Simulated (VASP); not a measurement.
# CaB2 (Pn-3m) in VASP: relaxation of cell and atoms with PBE

Aim: the relaxation of cell and atoms of CaB2 with PBE.

Everything below comes from runs of VASP 6.6.1. Logs are shortened: lines on timing, memory, paths and dates and some standing lists are left out, and cuts for length are marked.

### 1 The cell of the first run

The structure is cubic, space group Pn-3m (No. 224). Conventional cell: a = 4.273 Å, b = 4.273 Å, c = 4.273 Å, α = 90.00°, β = 90.00°, γ = 90.00°. Within 2.5 Å of Ca (site symmetry -43m) lie 4 B at 1.85 Å. B (site symmetry -3m) has 2 Ca at 1.85 Å within 2.5 Å.

### 2 Relaxation of cell and atoms, PBE

Contents of INCAR:

```
  PREC = Accurate
  ENCUT = 1230
  EDIFF = 1E-7
  ISMEAR = 0
  SIGMA = 0.1
  LREAL = False
  LASPH = True
  NELM = 120
  ALGO = Normal
  ISIF = 3
  LWAVE = False
  LCHARG = False
  GGA = PE
  IBRION = 2
  NSW = 90
  EDIFFG = -0.04
  GGA_COMPAT = False
  NELMIN = 4
```

Contents of KPOINTS:

```
Automatic mesh
0
Gamma
  4 4 4
```

Contents of POSCAR:

```
CaB2
1.0
    4.2730948393      0.0000000000      0.0000000000
    0.0000000000      4.2730948393      0.0000000000
    0.0000000000      0.0000000000      4.2730948393
Ca B
2 4
Direct
    0.0000000000      0.0000000000      0.0000000000
    0.5000000000      0.5000000000      0.5000000000
    0.2500000000      0.2500000000      0.2500000000
    0.2500000000      0.7500000000      0.7500000000
    0.7500000000      0.7500000000      0.2500000000
    0.7500000000      0.2500000000      0.7500000000
```

Potentials or basis: VASP PAW PBE potentials, release 64 (Ca_sv, B_h).

The run is started by

```bash
cat potpaw_PBE.64/Ca_sv/POTCAR potpaw_PBE.64/B_h/POTCAR > POTCAR
mpirun -np 1 vasp_std > vasp.out
```

OUTCAR:

```text
PREC = Accurate
   ENCUT = 1230
   EDIFF = 1E-7
   ISMEAR = 0
   LREAL = False
   LASPH = True
   NELM = 120
   ISIF = 3
   GGA = PE
   IBRION = 2
   NSW = 90
   EDIFFG = -0.04
   NELMIN = 4

 ion  position               nearest neighbor table
   1  0.000  0.000  0.000-   3 1.85   4 1.85   5 1.85   6 1.85
   2  0.500  0.500  0.500-   3 1.85   4 1.85   5 1.85   6 1.85
   3  0.250  0.250  0.250-   1 1.85   2 1.85
   4  0.250  0.750  0.750-   1 1.85   2 1.85
   5  0.750  0.750  0.250-   1 1.85   2 1.85
   6  0.750  0.250  0.750-   1 1.85   2 1.85

  LATTYP: Found a simple cubic cell.
 ALAT       =     4.2730948393

  Lattice vectors:

 A1 = (   4.2730948393,   0.0000000000,   0.0000000000)
 A2 = (   0.0000000000,   4.2730948393,   0.0000000000)
 A3 = (   0.0000000000,   0.0000000000,   4.2730948393)

Analysis of symmetry for initial positions (statically):
=====================================================================
 Subroutine PRICEL returns:
 Original cell was already a primitive cell.

 Routine SETGRP: Setting up the symmetry group for a
 simple cubic supercell.

 Subroutine GETGRP returns: Found 48 space group operations
 (whereof 24 operations were pure point group operations)
 out of a pool of 48 trial point group operations.

The static configuration has the point symmetry T_d .
 The point group associated with its full space group is O_h .

Analysis of symmetry for dynamics (positions and initial velocities):
=====================================================================
 Subroutine PRICEL returns:
 Original cell was already a primitive cell.

 Routine SETGRP: Setting up the symmetry group for a
 simple cubic supercell.

 Subroutine GETGRP returns: Found 48 space group operations
 (whereof 24 operations were pure point group operations)
 out of a pool of 48 trial point group operations.

The dynamic configuration has the point symmetry T_d .
 The point group associated with its full space group is O_h .

 Subroutine INISYM returns: Found 48 space group operations
 (whereof 24 operations are pure point group operations),
 and found     1 'primitive' translations

----------------------------------------------------------------------------------------

                                     Primitive cell

  volume of cell :      78.0239

[... 47 lines left out ...]
 ===========================================

 Found     10 irreducible k-points:

 Following reciprocal coordinates:
            Coordinates               Weight
  0.000000  0.000000  0.000000      1.000000
  0.250000  0.000000  0.000000      6.000000
  0.500000  0.000000  0.000000      3.000000
  0.250000  0.250000  0.000000     12.000000
  0.500000  0.250000  0.000000     12.000000
  0.500000  0.500000  0.000000      3.000000
  0.250000  0.250000  0.250000      8.000000
  0.500000  0.250000  0.250000     12.000000
  0.500000  0.500000  0.250000      6.000000
  0.500000  0.500000  0.500000      1.000000
   k-points           NKPTS =     10   k-points in BZ     NKDIM =     10   number of bands    NBANDS=     20
   number of dos      NEDOS =    301   number of ions     NIONS =      6
   total plane-waves  NPLWV = 125000
   dimension x,y,z NGX =    50 NGY =   50 NGZ =   50
   dimension x,y,z NGXF=   100 NGYF=  100 NGZF=  100
   ions per type =               2   4
   NGX,Y,Z   is equivalent  to a cutoff of  19.45, 19.45, 19.45 a.u.
   NGXF,Y,Z  is equivalent  to a cutoff of  38.91, 38.91, 38.91 a.u.
 SYSTEM =  unknown system
   PREC   = accura    normal or accurate (medium, high low for compatibility)
   ISTART =      0    job   : 0-new  1-cont  2-samecut
   ICHARG =      2    charge: 1-file 2-atom 10-const
   ISPIN  =      1    spin polarized calculation?
   LNONCOLLINEAR =      F non collinear calculations
   LSORBIT =      F    spin-orbit coupling
   LASPH  =      T    aspherical Exc in radial PAW
   ENCUT  = 1230.0 eV  90.40 Ry    9.51 a.u.  12.22 12.22 12.22*2*pi/ulx,y,z
   NELM   =    120;   NELMIN=  4; NELMDL= -5     # of ELM steps
   EDIFF  = 0.1E-06   stopping-criterion for ELM
   LREAL  =      F    real-space projection
   EDIFFG = -.4E-01   stopping-criterion for IOM
   NSW    =     90    number of steps for IOM
   IBRION =      2    ionic relax: 0-MD 1-quasi-New 2-CG
   NFREE  =      1    steps in history (QN), initial steepest desc. (CG)
   ISIF   =      3    stress and relaxation
   ISYM   =      2    0-nonsym 1-usesym 2-fastsym
   POTIM  = 0.5000    time-step for ionic-motion
   TEBEG  =    0.0;   TEEND  =   0.0 temperature during run
   PSTRESS=    0.0 pullay stress
   NELECT =      32.0000    total number of electrons
   NUPDOWN=      -1.0000    fix difference up-down
   EMIN   =  10.00;   EMAX   =-10.00  energy-range for DOS
   EFERMI =   0.00;   METHOD = LEGACY
   ISMEAR =     0;   SIGMA  =   0.10  broadening in eV -4-tet -1-fermi 0-gaus
   EFERMI_NEDOS =   21; number of points for ismear=-14 and -15
   IALGO  =     38    algorithm
   IMIX   =      4    mixing-type and parameters
     AMIX     =   0.40;   BMIX     =  1.00
     AMIX_MAG =   1.60;   BMIX_MAG =  1.00
  volume/ion in A,a.u.               =      13.00        87.76
  Fermi-wavevector in a.u.,A,eV,Ry     =   1.216323  2.298517 20.129029  1.479442
  Thomas-Fermi vector in A             =   2.351681
   LORBIT       =      0    0 simple, 1 ext, 2 COOP (PROOUT), +10 PAW based schemes
   GGA     = PE    functional components
   LHFCALC =     F    Hartree Fock is set to
   AEXX    =    0.0000 exact exchange contribution
   IVDW    =     0    specifies the selected vdW correction
   LEPSILON=     F    determine dielectric tensor
   LRPA    =     F    only Hartree local field effects (RPA)
 conjugate gradient relaxation of ions
 non-spin polarized calculation
 Gauss-broadening in eV      SIGMA  =   0.10
  energy-cutoff  :     1230.00
  volume of cell :       78.02
 maximum number of plane-waves:      7689
 NGX is ok and might be reduce to    50

--------------------------------------- Ionic step        1  -------------------------------------------

 number of electron      32.0000001 magnetization

 Free energy of the ion-electron system (eV)
  ---------------------------------------------------
  ext. energy  EPLUGINS =         0.00000000
  ---------------------------------------------------
  free energy    TOTEN  =        -1.12033659 eV

  energy without entropy =       -1.10421781  energy(sigma->0) =       -1.11227720

 E-fermi :   4.6297     XC(G=0): -10.5153

 val. band max:        4.6002627722   @ k =   0.5000   0.5000   0.0000
 cond. band min:       4.7131919324   @ k =   0.5000   0.5000   0.5000
 fundamental gap:      0.1129291603
 Fermi energy:         4.6296528336
[... 624 lines left out ...]
--------------------------------------- Ionic step        5  -------------------------------------------

 number of electron      31.9999998 magnetization

 Free energy of the ion-electron system (eV)
  ---------------------------------------------------
  ext. energy  EPLUGINS =         0.00000000
  ---------------------------------------------------
  free energy    TOTEN  =       -12.55632830 eV

  energy without entropy =      -12.52407505  energy(sigma->0) =      -12.54020168

 E-fermi :  -0.3965     XC(G=0):  -6.9604

 val. band max:       -0.4212756048   @ k =   0.5000   0.0000   0.0000
 cond. band min:      -0.3338187523   @ k =   0.5000   0.2500   0.2500
 fundamental gap:      0.0874568526
 Fermi energy:        -0.3965030546
[... 261 lines left out ...]
  FREE ENERGIE OF THE ION-ELECTRON SYSTEM (eV)
  ---------------------------------------------------
  free  energy   TOTEN  =       -12.5563283039 eV

  energy  without entropy=      -12.5240750493  energy(sigma->0) =      -12.54020168

 reached required accuracy - stopping structural energy minimisation
```

OSZICAR:

```text
N       E                     dE             d eps       ncg     rms          rms(c)
DAV:   1     0.394543123200E+03    0.39454E+03   -0.25204E+04   400   0.298E+03
DAV:   2     0.268025128429E+02   -0.36774E+03   -0.35942E+03   424   0.546E+02
DAV:   3     0.928748868728E-01   -0.26710E+02   -0.25626E+02   696   0.124E+02
[... 66 lines left out ...]
DAV:   6    -0.125563362391E+02    0.14233E-04   -0.32896E-04   600   0.874E-02    0.263E-02
DAV:   7    -0.125563289398E+02    0.72994E-05   -0.36328E-05   612   0.317E-02    0.756E-03
DAV:   8    -0.125563280995E+02    0.84031E-06   -0.67215E-06   636   0.159E-02    0.231E-03
DAV:   9    -0.125563282325E+02   -0.13304E-06   -0.57465E-07   620   0.464E-03    0.792E-04
DAV:  10    -0.125563283039E+02   -0.71416E-07   -0.29161E-08   236   0.119E-03
   5 F= -.12556328E+02 E0= -.12540202E+02  d E =-.114360E+02
```

It took 8.2 min on 1 thread of Intel Xeon 6975P-C (Granite Rapids), shared host; peak memory 0.39 GiB.

Results:

| Property | Result |
| --- | --- |
| Free energy | -12.5563 eV |
| Relaxed volume | 33.69 Å³/atom |
| Relaxed cell | a = 5.869 Å, b = 5.869 Å, c = 5.869 Å, α = 90.00°, β = 90.00°, γ = 90.00° |
| Space group after relaxing (to 0.1 Å) | Pn-3m (No. 224) |
| Energy gained by relaxing | 1906.0 meV/atom |
| Ionic steps | 5 |
| Pressure after relaxing | 0.0 GPa |
| Band gap on the k mesh | zero (bands 16 and 17 overlap by 0.09 eV) |

Step by step:
```csv
step,energy change (eV),largest force (eV/Å),pressure (GPa),volume (Å³)
1,0.0000,0.0000,51.67,78.02
2,-9.5655,0.0000,11.49,135.61
3,-11.3355,0.0000,1.84,183.50
4,-11.4323,0.0000,0.31,198.49
5,-11.4360,0.0000,0.02,202.15
```

Final structure:
```
CELL_PARAMETERS angstrom
5.86890 0.00000 0.00000
0.00000 5.86890 0.00000
0.00000 0.00000 5.86890
ATOMIC_POSITIONS crystal
Ca 0.00000 0.00000 0.00000
Ca 0.50000 0.50000 0.50000
B 0.25000 0.25000 0.25000
B 0.25000 0.75000 0.75000
B 0.75000 0.75000 0.25000
B 0.75000 0.25000 0.75000
```

Levels at points of the mesh, in eV from the Fermi level:
```tsv
k point	band 12	band 13	band 14	band 15	band 16	band 17	band 18	band 19	band 20
(0.00, 0.00, 0.00)	-4.80	-0.98	-0.80	-0.80	0.15	0.15	0.15	1.30	1.30
(0.50, 0.00, 0.00)	-4.80	-0.47	-0.47	-0.02	-0.02	0.16	0.16	0.18	0.18
(0.50, 0.50, 0.00)	-5.14	-0.55	-0.55	-0.30	-0.30	0.16	0.16	0.25	0.25
(0.50, 0.50, 0.50)	-5.12	-1.38	-0.79	-0.79	-0.79	0.24	0.24	0.24	1.13
```

Caveat: the k points lie up to 0.27 Å⁻¹ apart in the final cell; the volume moved by over 15 % at a fixed basis, so the end points are rough.

The gap in the log of VASP goes by the Fermi energy; the results here count the filled bands.